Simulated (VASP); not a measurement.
Write the native input for VASP 6.6.1 that does the following.

```yaml
Task: single point
Functional: PBE
Potentials_or_basis: VASP PAW PBE potentials, release 64 (O, H, Li_sv, Cl)
Cutoff: 650 eV
k_mesh: 1 × 1 × 1
Occupations: fermi-dirac, width 0.05 eV
Spin: no spin polarisation
Dipole_correction: no
Further_INCAR_settings: ALGO = Normal; EDIFF = 1e-06; NBANDS = 45
```

The structure of LiH12ClO6 lies in POSCAR:

```
LiH12ClO6
1.0
    6.2692210000      0.0000000000      0.0000000000
    0.0000000000      6.2692210000      0.0000000000
    0.0000000000      0.0000000000      6.2692210000
O H Li Cl
6 12 1 1
Direct
    0.1936444735      0.0868050432      0.3162593885
    0.1896248354      0.9038762551      0.7041225696
    0.7722171543      0.7176489711      0.3796005915
    0.5597346146      0.9340394923      0.0576626665
    0.5999309962      0.3347784358      0.4746522734
    0.7959521606      0.2693476590      0.8543964234
    0.1965156437      0.2435868826      0.3089857576
    0.1501940991      0.0630381350      0.4630240344
    0.3476189466      0.8891216309      0.7008207240
    0.1327118632      0.7563459639      0.7226735188
    0.8970652016      0.7055741056      0.2938004578
    0.7231041943      0.5629886074      0.3905429399
    0.6486611335      1.0594298717      0.0053435666
    0.6279568068      0.8427522335      0.1557131261
    0.6327580412      0.1822235968      0.4453344363
    0.4899492297      0.3591355290      0.3533612868
    0.9123143051      0.3561048494      0.9223474495
    0.7016501731      0.3408557459      0.7519435030
    0.2623930469      0.9130320976      1.0591427547
    0.2151622985      0.5546781650      0.0963596594
```

One way to write it, as run:

INCAR

```
PREC = Accurate ; ENCUT = 650
EDIFF = 1E-6 ; ISMEAR = -1
SIGMA = 0.05 ; LREAL = False
LASPH = True ; NELM = 120
ALGO = Normal ; ISIF = 2
LWAVE = False ; LCHARG = False
GGA = PE ; NBANDS = 45
GGA_COMPAT = False
```

KPOINTS

```
Automatic mesh
0
Gamma
  1 1 1
```

Potentials or basis: VASP PAW PBE potentials, release 64 (O, H, Li_sv, Cl).

The run is started by

```bash
$ cat potpaw_PBE.64/O/POTCAR potpaw_PBE.64/H/POTCAR potpaw_PBE.64/Li_sv/POTCAR potpaw_PBE.64/Cl/POTCAR > POTCAR
$ mpirun -np 1 vasp_gam > vasp.out
```

It gave:

```json
{
 "Pressure": "-1.0 GPa",
 "Largest force": "3.535 eV/Å"
}
```

Caveat: the k points lie up to 1.00 Å⁻¹ apart, too coarse for converged energies, forces and pressures.

It took 29 s on 1 thread of Intel Xeon 8481C, with other jobs on the host, peak memory 0.39 GiB.
